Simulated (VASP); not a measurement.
A run of VASP 6.6.1:

INCAR

```
  ALGO = Normal
  EDIFF = 1E-7
  ENCUT = 520
  GGA = PE
  ISIF = 2
  ISMEAR = 0
  LASPH = True
  LCHARG = False
  LREAL = False
  LWAVE = False
  NBANDS = 66
  NELM = 60
  PREC = Accurate
  SIGMA = 0.05
```

File KPOINTS:

```
k-points
0
Gamma
  13 13 3
```

Contents of POSCAR:

```
GaN
1.0
    2.1341311777     -2.1341311777      0.0000000000
    2.1341311777      0.0000000000     -2.1341311777
    9.4025501144      9.4025501144      9.4025501144
Ga N
6 6
Direct
    1.0000000000      0.0000000000      0.3404604844
    0.3333333333      0.3333333333      0.1891447136
    0.6666666667      0.6666666667      0.4917762552
    1.0000000000      1.0000000000      0.7944077969
    0.3333333333      0.3333333333      0.6430920261
    0.6666666667      0.6666666667      0.0378289427
    0.6666666667      0.6666666667      0.2648025990
    0.0000000000      0.0000000000      0.1134868281
    0.3333333333      0.3333333333      0.4161183698
    0.6666666667      0.6666666667      0.7187499115
    1.0000000000      1.0000000000      0.5674341407
    0.3333333333      0.3333333333      0.8700656823
```

Potentials or basis: VASP PAW PBE potentials, release 64 (Ga_d, N).

Launch:

```sh
$ cat potpaw_PBE.64/Ga_d/POTCAR potpaw_PBE.64/N/POTCAR > POTCAR
$ mpirun -np 1 vasp_std > vasp.out
```

Hardware: 1 thread of AMD EPYC 7571, on a shared host.

**Question.** Estimate the wall time of this run.

**Answer.** It took 29 min on 1 thread of AMD EPYC 7571 (shared host), peak memory 0.44 GiB. Counts: scf iterations 21, k points 56.
